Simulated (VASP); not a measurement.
# Zr3AlN4 (I4/mmm) in VASP: further runs

Zr3AlN4 is run at these levels: PBE; tasks: single point, relaxation of cell and atoms.

Everything below comes from runs of VASP 6.6.1. Logs are shortened: lines on timing, memory, paths and dates and some standing lists are left out, and cuts for length are marked.

## (1) The cell of the first run

It takes space group I4/mmm (No. 139, tetragonal). Conventional cell: a = 4.529 Å, b = 4.529 Å, c = 8.953 Å, α = 90.00°, β = 90.00°, γ = 90.00°. Zr (site symmetry -4m2) has 6 N at 2.24 to 2.28 Å within 3.0 Å. Zr (site symmetry 4/mmm) has 6 N at 2.26 to 2.46 Å within 3.0 Å. Within 2.7 Å of Al (site symmetry 4/mmm) lie 6 N at 2.02 to 2.26 Å. N (site symmetry mmm) has 4 Zr at 2.24 to 2.26 Å and 2 Al at 2.26 Å and 12 N at 3.03 to 3.34 Å within 3.4 Å. N (site symmetry 4mm) has 1 Al at 2.02 Å and 5 Zr at 2.28 to 2.46 Å within 2.7 Å.

## (2) Single point, PBE

File INCAR:

```
ALGO     = Normal         # electronic algorithm
EDIFF    = 1E-6           # SCF threshold, eV
ENCUT    = 520            # plane-wave cutoff, eV
GGA      = PE             # functional
ISIF     = 2              # what is computed and relaxed
ISMEAR   = 0              # smearing method
LASPH    = T              # aspherical terms in the spheres
LCHARG   = F              # write CHGCAR
LREAL    = F              # projectors in reciprocal space
LWAVE    = F              # write WAVECAR
NBANDS   = 40             # bands
NELM     = 80             # most SCF steps
PREC     = Accurate       # precision mode
SIGMA    = 0.1            # smearing width, eV
```

File KPOINTS:

```
k-points
0
Gamma
  6 6 6
```

File POSCAR:

```
Zr3AlN4
1.0
   -2.2644209019      2.2644209019      4.4766909694
    2.2644209019     -2.2644209019      4.4766909694
    2.2644209019      2.2644209019     -4.4766909694
Zr Al N
3 1 4
Direct
    0.2500000000      0.7500000000      0.5000000000
    0.7500000000      0.2500000000      0.5000000000
    0.0000000000      0.0000000000      0.0000000000
    0.5000000000      0.5000000000      0.0000000000
    0.5000000000      0.0000000000      0.5000000000
    0.0000000000      0.5000000000      0.5000000000
    0.2747099207      0.2747099207      0.0000000000
    0.7252900793      0.7252900793      0.0000000000
```

Potentials or basis: VASP PAW PBE potentials, release 64 (Zr_sv, Al, N).

Launch:

```console
cat potpaw_PBE.64/Zr_sv/POTCAR potpaw_PBE.64/Al/POTCAR potpaw_PBE.64/N/POTCAR > POTCAR
mpirun -np 1 vasp_std > vasp.out
```

OUTCAR:

```text
EDIFF = 1E-6
   ENCUT = 520
   GGA = PE
   ISIF = 2
   ISMEAR = 0
   LASPH = T
   LREAL = F
   NELM = 80
   PREC = Accurate

 ion  position               nearest neighbor table
   1  0.250  0.750  0.500-   5 2.24   6 2.24   7 2.28   8 2.28   7 2.28   8 2.28   3 3.18   4 3.18
                             4 3.18   3 3.18   3 3.18   3 3.18   4 3.18   4 3.18   2 3.20   2 3.20
   2  0.750  0.250  0.500-   5 2.24   6 2.24   7 2.28   8 2.28   7 2.28   8 2.28   3 3.18   4 3.18
                             4 3.18   3 3.18   3 3.18   4 3.18   4 3.18   3 3.18   1 3.20   1 3.20
   3  0.000  0.000  0.000-   5 2.26   6 2.26   6 2.26   5 2.26   7 2.46   8 2.46   1 3.18   2 3.18
                             1 3.18   2 3.18   2 3.18   2 3.18   1 3.18   1 3.18   4 3.20   4 3.20
   4  0.500  0.500  0.000-   7 2.02   8 2.02   5 2.26   6 2.26   5 2.26   6 2.26   1 3.18   2 3.18
                             1 3.18   2 3.18   1 3.18   1 3.18   2 3.18   2 3.18   3 3.20   3 3.20
   5  0.500  0.000  0.500-   1 2.24   2 2.24   3 2.26   4 2.26   4 2.26   3 2.26
   6  0.000  0.500  0.500-   1 2.24   2 2.24   3 2.26   4 2.26   3 2.26   4 2.26
   7  0.275  0.275  0.000-   4 2.02   2 2.28   1 2.28   1 2.28   2 2.28   3 2.46
   8  0.725  0.725  0.000-   4 2.02   2 2.28   1 2.28   1 2.28   2 2.28   3 2.46

  LATTYP: Found a body centered tetragonal cell.
 ALAT       =     4.5288418038
 C/A-ratio  =     1.9769694608

  Lattice vectors:

 A1 = (  -2.2644209019,   2.2644209019,   4.4766909694)
 A2 = (   2.2644209019,  -2.2644209019,   4.4766909694)
 A3 = (   2.2644209019,   2.2644209019,  -4.4766909694)

Analysis of symmetry for initial positions (statically):
=====================================================================
 Subroutine PRICEL returns:
 Original cell was already a primitive cell.

 Routine SETGRP: Setting up the symmetry group for a
 body centered tetragonal supercell.

 Subroutine GETGRP returns: Found 16 space group operations
 (whereof 16 operations were pure point group operations)
 out of a pool of 16 trial point group operations.

The static configuration has the point symmetry D_4h.

Analysis of symmetry for dynamics (positions and initial velocities):
=====================================================================
 Subroutine PRICEL returns:
 Original cell was already a primitive cell.

 Routine SETGRP: Setting up the symmetry group for a
 body centered tetragonal supercell.

 Subroutine GETGRP returns: Found 16 space group operations
 (whereof 16 operations were pure point group operations)
 out of a pool of 16 trial point group operations.

The dynamic configuration has the point symmetry D_4h.

 Subroutine INISYM returns: Found 16 space group operations
 (whereof 16 operations are pure point group operations),
 and found     1 'primitive' translations

----------------------------------------------------------------------------------------

                                     Primitive cell

  volume of cell :      91.8188

  direct lattice vectors                    reciprocal lattice vectors
    -2.264420902  2.264420902  4.476690969     0.000000000  0.220807006  0.111689639
     2.264420902 -2.264420902  4.476690969     0.220807006  0.000000000  0.111689639
     2.264420902  2.264420902 -4.476690969     0.220807006  0.220807006  0.000000000

  length of vectors
     5.504177148  5.504177148  5.504177148     0.247447589  0.247447589  0.312268263

  position of ions in fractional coordinates (direct lattice)
     0.250000000  0.750000000  0.500000000
     0.750000000  0.250000000  0.500000000
     0.000000000  0.000000000  0.000000000
     0.500000000  0.500000000  0.000000000
     0.500000000  0.000000000  0.500000000
     0.000000000  0.500000000  0.500000000
     0.274709921  0.274709921  0.000000000
     0.725290079  0.725290079  0.000000000

  ion indices of the primitive-cell ions
   primitive index   ion index
                 1           1
                 2           2
                 3           3
                 4           4
                 5           5
                 6           6
                 7           7
                 8           8

----------------------------------------------------------------------------------------

 KPOINTS: k-points

Automatic generation of k-mesh.
 Grid dimensions read from file:
 generate k-points for:    6    6    6

 Generating k-lattice:

  Cartesian coordinates                     Fractional coordinates (reciprocal lattice)
     0.000000000  0.036801168  0.018614940     0.166666667  0.000000000  0.000000000
     0.036801168  0.000000000  0.018614940     0.000000000  0.166666667  0.000000000
     0.036801168  0.036801168  0.000000000     0.000000000  0.000000000  0.166666667

  Length of vectors
     0.041241265  0.041241265  0.052044710

  Shift w.r.t. Gamma in fractional coordinates (k-lattice)
     0.000000000  0.000000000  0.000000000

 Subroutine IBZKPT returns following result:
 ===========================================

 Found     30 irreducible k-points:

 Following reciprocal coordinates:
            Coordinates               Weight
  0.000000  0.000000  0.000000      1.000000
  0.166667  0.000000  0.000000      8.000000
  0.333333 -0.000000  0.000000      8.000000
  0.500000 -0.000000  0.000000      4.000000
  0.166667  0.166667  0.000000      8.000000
  0.333333  0.166667  0.000000     16.000000
[... 16 lines left out ...]
 -0.333333 -0.333333  0.166667      8.000000
 -0.166667 -0.333333  0.166667      8.000000
 [... further k-points ...]
   k-points           NKPTS =     30   k-points in BZ     NKDIM =     30   number of bands    NBANDS=     40
   number of dos      NEDOS =    301   number of ions     NIONS =      8
   total plane-waves  NPLWV =  74088
   dimension x,y,z NGX =    42 NGY =   42 NGZ =   42
   dimension x,y,z NGXF=    84 NGYF=   84 NGZF=   84
   ions per type =               3   1   4
   NGX,Y,Z   is equivalent  to a cutoff of  12.69, 12.69, 12.69 a.u.
   NGXF,Y,Z  is equivalent  to a cutoff of  25.37, 25.37, 25.37 a.u.
 SYSTEM =  unknown system
   PREC   = accura    normal or accurate (medium, high low for compatibility)
   ISTART =      0    job   : 0-new  1-cont  2-samecut
   ICHARG =      2    charge: 1-file 2-atom 10-const
   ISPIN  =      1    spin polarized calculation?
   LNONCOLLINEAR =      F non collinear calculations
   LSORBIT =      F    spin-orbit coupling
   LASPH  =      T    aspherical Exc in radial PAW
   ENCUT  =  520.0 eV  38.22 Ry    6.18 a.u.  10.23 10.23 10.23*2*pi/ulx,y,z
   NELM   =     80;   NELMIN=  2; NELMDL= -5     # of ELM steps
   EDIFF  = 0.1E-05   stopping-criterion for ELM
   LREAL  =      F    real-space projection
   EDIFFG = 0.1E-04   stopping-criterion for IOM
   NSW    =      0    number of steps for IOM
   IBRION =     -1    ionic relax: 0-MD 1-quasi-New 2-CG
   NFREE  =      0    steps in history (QN), initial steepest desc. (CG)
   ISIF   =      2    stress and relaxation
   ISYM   =      2    0-nonsym 1-usesym 2-fastsym
   POTIM  = 0.5000    time-step for ionic-motion
   TEBEG  =    0.0;   TEEND  =   0.0 temperature during run
   PSTRESS=    0.0 pullay stress
   NELECT =      59.0000    total number of electrons
   NUPDOWN=      -1.0000    fix difference up-down
   EMIN   =  10.00;   EMAX   =-10.00  energy-range for DOS
   EFERMI =   0.00;   METHOD = LEGACY
   ISMEAR =     0;   SIGMA  =   0.10  broadening in eV -4-tet -1-fermi 0-gaus
   EFERMI_NEDOS =   21; number of points for ismear=-14 and -15
   IALGO  =     38    algorithm
   IMIX   =      4    mixing-type and parameters
     AMIX     =   0.40;   BMIX     =  1.00
     AMIX_MAG =   1.60;   BMIX_MAG =  1.00
  volume/ion in A,a.u.               =      11.48        77.45
  Fermi-wavevector in a.u.,A,eV,Ry     =   1.412695  2.669606 27.153239  1.995707
  Thomas-Fermi vector in A             =   2.534417
   LORBIT       =      0    0 simple, 1 ext, 2 COOP (PROOUT), +10 PAW based schemes
   GGA     = PE    functional components
   LHFCALC =     F    Hartree Fock is set to
   AEXX    =    0.0000 exact exchange contribution
   IVDW    =     0    specifies the selected vdW correction
   LEPSILON=     F    determine dielectric tensor
   LRPA    =     F    only Hartree local field effects (RPA)
 non-spin polarized calculation
 Gauss-broadening in eV      SIGMA  =   0.10
  energy-cutoff  :      520.00
  volume of cell :       91.82
 maximum number of plane-waves:      2520
 NGX is ok and might be reduce to    42

 number of electron      58.9999998 magnetization

 Free energy of the ion-electron system (eV)
  ---------------------------------------------------
  ext. energy  EPLUGINS =         0.00000000
  ---------------------------------------------------
  free energy    TOTEN  =       -74.36199154 eV

  energy without entropy =      -74.35028412  energy(sigma->0) =      -74.35613783

 E-fermi :  11.5671     XC(G=0): -12.2891

 val. band max:       11.5660587959   @ k =   0.1667   0.0000   0.0000
 cond. band min:      11.5746295291   @ k =  -0.1667   0.1667   0.0000
 fundamental gap:      0.0085707332
 Fermi energy:        11.5670579846

 k-point     1 :       0.0000    0.0000    0.0000
  band No.  band energies     occupation
      1     -37.8838      2.00000
      2     -37.7202      2.00000
      3     -37.7075      2.00000
      4     -16.3285      2.00000
      5     -16.2192      2.00000
      6     -16.2192      2.00000
[... 32 lines left out ...]
     39      14.9261      0.00000
     40      15.7006      0.00000

 k-point     2 :       0.1667    0.0000    0.0000
  band No.  band energies     occupation
      1     -37.8716      2.00000
      2     -37.7250      2.00000
      3     -37.7146      2.00000
      4     -16.3407      2.00000
      5     -16.2226      2.00000
      6     -16.2071      2.00000
[... 935 lines left out ...]
     39      15.8989      0.00000
     40      16.0463      0.00000

 k-point    24 :      -0.1667   -0.3333    0.1667
  band No.  band energies     occupation
      1     -37.8525      2.00000
      2     -37.7443      2.00000
      3     -37.7148      2.00000
      4     -16.3148      2.00000
      5     -16.2848      2.00000
      6     -16.2758      2.00000
[... 32 lines left out ...]
     39      15.8637      0.00000
     40      15.9923      0.00000

 [... further k-points ...]

------------------------ aborting loop because EDIFF is reached ----------------------------------------

  FORCE on cell =-STRESS in cart. coord.  units (eV):
  Direction    XX          YY          ZZ          XY          YZ          ZX
  --------------------------------------------------------------------------------------
  -------------------------------------------------------------------------------------
  Total       -0.0974296     -0.0974296     -0.1279790      0.0000000      0.0000000      0.0000000
  in kB       -1.7000825     -1.7000825     -2.2331495      0.0000000      0.0000000      0.0000000
  external PRESSURE =      -1.8777715 kB  Pullay stress =       0.0000000 kB

 VOLUME and BASIS-vectors are now :
 -----------------------------------------------------------------------------
  energy-cutoff  :      520.00
  volume of cell :       91.82
      direct lattice vectors                 reciprocal lattice vectors
    -2.264420902  2.264420902  4.476690969     0.000000000  0.220807006  0.111689639
     2.264420902 -2.264420902  4.476690969     0.220807006  0.000000000  0.111689639
     2.264420902  2.264420902 -4.476690969     0.220807006  0.220807006  0.000000000

 POSITION                                       TOTAL-FORCE (eV/Angst)
 -----------------------------------------------------------------------------------
      2.26442     -0.00000      2.23835         0.000000      0.000000     -0.000000
     -0.00000      2.26442      2.23835         0.000000      0.000000     -0.000000
      0.00000      0.00000      0.00000         0.000000      0.000000     -0.000000
      0.00000      0.00000      4.47669         0.000000      0.000000     -0.000000
      0.00000      2.26442      0.00000         0.000000      0.000000     -0.000000
      2.26442      0.00000      0.00000         0.000000      0.000000     -0.000000
      0.00000      0.00000      2.45958        -0.000000     -0.000000      0.014342
      0.00000      0.00000      6.49380         0.000000      0.000000     -0.014342
 -----------------------------------------------------------------------------------
    total drift:                                0.000000      0.000000     -0.000000

  FREE ENERGIE OF THE ION-ELECTRON SYSTEM (eV)
  ---------------------------------------------------
  free  energy   TOTEN  =       -74.3619915398 eV

  energy  without entropy=      -74.3502841199  energy(sigma->0) =      -74.35613783
```

Wall time 2.8 min (1 thread of Intel Xeon Platinum 8259CL at 2.50GHz (Skylake/Cascade Lake), shared host); peak memory 0.3 GiB.

What came out:

| Item | Value |
| --- | --- |
| Free energy | -74.3620 eV |
| Pressure | -0.2 GPa |
| Largest force | 0.014 eV/Å |
| Band gap on the k mesh | zero (an odd number of electrons rules out a gap without spin polarisation) |

Forces in eV/Å, atoms in the order of the input:
```
Zr   0.000  0.000  0.000
Zr   0.000  0.000  0.000
Zr   0.000  0.000  0.000
Al   0.000  0.000  0.000
N    0.000  0.000  0.000
N    0.000  0.000  0.000
N    0.000  0.000  0.014
N    0.000  0.000 -0.014
```

Levels at points of the mesh, in eV from the Fermi level:
```
           k point  band 27  band 28  band 29  band 30  band 31  band 32
(0.00, 0.00, 0.00)    -2.50    -2.50    -2.48    -0.28    -0.28     0.83
(0.50, 0.00, 0.00)    -3.77    -3.39    -1.05     0.92     1.48     1.48
(0.50, 0.50, 0.00)    -3.96    -3.49     1.49     1.89     2.05     2.07
(0.50, 0.50, 0.50)    -3.07    -2.76    -2.39    -2.39    -2.21    -0.38
```

Caveat: an odd number of electrons without spin polarisation forces a metal; a magnetic or distorted state may lie lower.

## (3) Single point, PBE

This run uses another cell than the first one, of 13.44 Å³/atom.

File INCAR:

```
PREC     = Accurate       # precision mode
ENCUT    = 520            # plane-wave cutoff, eV
EDIFF    = 1E-6           # SCF threshold, eV
ISMEAR   = 0              # smearing method
SIGMA    = 0.1            # smearing width, eV
LREAL    = F              # projectors in reciprocal space
LASPH    = T              # aspherical terms in the spheres
NELM     = 80             # most SCF steps
ALGO     = Normal         # electronic algorithm
ISIF     = 2              # what is computed and relaxed
LWAVE    = F              # write WAVECAR
LCHARG   = F              # write CHGCAR
GGA      = PE             # functional
NBANDS   = 40             # bands
```

File KPOINTS:

```
Automatic mesh
0
Gamma
  6 6 6
```

File POSCAR:

```
Zr3AlN4
1.0
   -2.3774107600      2.3774107600      4.7548215300
    2.3774107600     -2.3774107600      4.7548215300
    2.3774107600      2.3774107600     -4.7548215300
Zr Al N
3 1 4
Direct
    0.2500000000      0.7500000000      0.5000000000
    0.7500000000      0.2500000000      0.5000000000
    0.0000000000      0.0000000000      0.0000000000
    0.5000000000      0.5000000000      0.0000000000
    0.5000000000      0.0000000000      0.5000000000
    0.0000000000      0.5000000000      0.5000000000
    0.2500000000      0.2500000000      0.0000000000
    0.7500000000      0.7500000000      0.0000000000
```

Potentials or basis: VASP PAW PBE potentials, release 64 (Zr_sv, Al, N).

Launch:

```console
cat potpaw_PBE.64/Zr_sv/POTCAR potpaw_PBE.64/Al/POTCAR potpaw_PBE.64/N/POTCAR > POTCAR
mpirun -np 1 vasp_std > vasp.out
```

Run time: 3.9 min. Hardware: 1 thread of Intel Xeon Platinum 8259CL at 2.50GHz (Skylake/Cascade Lake), shared host; peak memory 0.38 GiB.

Results (log left out):

| Property | Result |
| --- | --- |
| Free energy | -72.6115 eV |
| Pressure | -23.9 GPa |
| Largest force | 0.877 eV/Å |
| Band gap on the k mesh | zero (an odd number of electrons rules out a gap without spin polarisation) |

Forces in eV/Å, atoms in the order of the input:
```
Zr   0.000  0.000  0.000
Zr   0.000  0.000  0.000
Zr   0.000  0.000  0.000
Al   0.000  0.000  0.000
N    0.000  0.000  0.000
N    0.000  0.000  0.000
N    0.000  0.000  0.877
N    0.000  0.000 -0.877
```

Stress tensor (GPa, compression positive):
```
-24.60   0.00   0.00
  0.00 -24.60   0.00
  0.00   0.00 -22.44
```

Levels at points of the mesh, in eV from the Fermi level:
```tsv
k point	band 27	band 28	band 29	band 30	band 31	band 32	band 33	band 34
(0.00, 0.00, 0.00)	-2.32	-2.32	-2.32	-0.85	0.12	0.12	0.71	1.06
(0.50, 0.00, 0.00)	-3.29	-3.04	-0.47	0.65	1.17	1.19	1.42	1.53
(0.50, 0.50, 0.00)	-3.75	-3.07	1.64	1.65	1.86	1.91	2.14	2.24
(0.50, 0.50, 0.50)	-2.90	-2.80	-2.00	-2.00	-1.87	-0.46	-0.21	2.06
```

Caveat: the cell stands under tension; an odd number of electrons without spin polarisation forces a metal; a magnetic or distorted state may lie lower.

[end of part 1 of 2]

The gap in the log of VASP goes by the Fermi energy; the results here count the filled bands.